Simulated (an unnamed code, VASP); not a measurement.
**ZnO: VASP beside the unnamed code**

```
Zn O
1.0
     3.23535    0.00000    0.00000
    -1.61768    2.80190    0.00000
     0.00000    0.00000    5.21091
Zn O
2 2
Direct
  0.33333 0.66667 0.49966
  0.66667 0.33333 0.99966
  0.66667 0.33333 0.37935
  0.33333 0.66667 0.87935
```

Alike in both runs: task single point; functional LDA; k mesh 12 × 12 × 6; no spin polarisation.

|  | VASP | unnamed code |
| --- | --- | --- |
| version | VASP 6.6.1 | unnamed code |
| potentials or method | VASP PAW LDA potentials, release 64 (Zn, O_h) | plane waves, PAW |
| plane-wave cutoff (eV) | 1340 | 420 |
| occupations | gaussian, width 0.01 eV | fixed |
| valence electrons in the cell | 36 | 36 |

VASP gave:

- gap on the k mesh at the Fermi level (eV): 0.75
- pressure (GPa): -5.2
- traceless stress, the component that is largest in VASP (GPa): 0.21
- rms of the force components (eV/Å): 0.006

Task: What did the unnamed code give for the same quantities?

Result: gap on the k mesh at the Fermi level (eV): 0.74; pressure (GPa): -6.1; traceless stress, the component that is largest in VASP (GPa): 0.23; rms of the force components (eV/Å): 0.005.

LDA's correlation is that of Perdew and Zunger in VASP and of Perdew and Wang (1992) in the unnamed code. Atom by atom the forces differ by 0.000 eV/Å (rms over components).

How long it took:

- unnamed code: 9.1 s of wall time on 2 threads (processor not recorded), started by `dft run input.yaml --threads 2 --pin off --max-ram 2211MiB --backend cpu --events-out ev --progress --plain --runs-dir out`.

Each time is that of a single run on a host shared with other jobs, which can slow it. A time includes anything else that the run computed. The unnamed code was a development build. These times show the scale of the cost.
